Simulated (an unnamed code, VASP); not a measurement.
# V: VASP beside the unnamed code

```
CELL_PARAMETERS angstrom
-1.49840 1.49840 1.49840
1.49840 -1.49840 1.49840
1.49840 1.49840 -1.49840
ATOMIC_POSITIONS crystal
V 0.00000 0.00000 0.00000
```

Alike in both runs: task single point; functional PBE; k mesh 20 × 20 × 20; occupations gaussian, width 0.05 eV; collinear spin.

|  | VASP | unnamed code |
| --- | --- | --- |
| version | VASP 6.6.1 | unnamed code |
| potentials or method | VASP PAW PBE potentials, release 64 (V_sv) | scalar-relativistic, plane waves, PAW |
| plane-wave cutoff (eV) | 520 | 420 |
| valence electrons in the cell | 13 | 13 |

```csv
,VASP,unnamed code,unnamed code less VASP
gap on the k mesh at the Fermi level (eV),none,none,-
pressure (GPa),0.2,0.0,-0.22
net moment per atom (μB),0.00,0.00,0.000
```

A gap of «none» marks a metal or a gap that the smearing closes. The unnamed code's warnings: seeded moment not kept.
